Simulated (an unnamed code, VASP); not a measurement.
# Ga3Te2O in VASP and in the unnamed code

```xyz
6
Lattice="4.7469 0.0000 0.0000 0.0000 5.6850 0.0000 0.0000 0.0000 5.7061" Properties=species:S:1:pos:R:3 pbc="T T T"
Ga    3.5528    0.0000    2.8531
Ga    1.1941    0.0000    2.8531
Ga    0.0000    2.8425    0.0000
Te    0.0000    0.0000    0.0000
Te    0.0000    2.8425    2.8531
O     2.3734    0.0000    0.0000
```

Alike in both runs: functional PBE; k mesh 8 × 8 × 6; occupations gaussian, width 0.1 eV; no spin polarisation.

The unnamed code relaxed the structure, and its values are those at the end. VASP's run is a single point on that final structure, the one shown.

|  | VASP | unnamed code |
| --- | --- | --- |
| version | VASP 6.6.1 | unnamed code |
| potentials or method | VASP PAW PBE potentials, release 64 (Ga_d, Te, O) | scalar-relativistic, plane waves, PAW |
| plane-wave cutoff (eV) | 520 | 420 |
| valence electrons in the cell | 57 | 77 |

|  | VASP | unnamed code | unnamed code less VASP |
| --- | --- | --- | --- |
| gap on the k mesh at the Fermi level (eV) | none | none | - |
| pressure (GPa) | 0.0 | 0.0 | 0.00 |

A gap of «none» marks a metal or a gap that the smearing closes. With one functional, cell and mesh, what is left measures potentials, basis and numerics. VASP's potentials hold 57 valence electrons a cell and the unnamed code's 77, so a difference there can come from the potentials and not from the codes.

Neither program's run includes spin-orbit coupling.

How long it took:

- unnamed code: 9.3 min of wall time on 1 thread of an Intel Xeon at 2.5 GHz (Skylake/Cascade Lake), started by `dft run input.yaml --threads 1 --pin off --max-ram 2560MiB --backend cpu --events-out ev --progress --plain --runs-dir out`.

Each time is that of a single run on a shared host, so it is rough. The unnamed code's time covers its whole relaxation, of 6 steps. The unnamed code was a development build. These times show the scale of the cost.
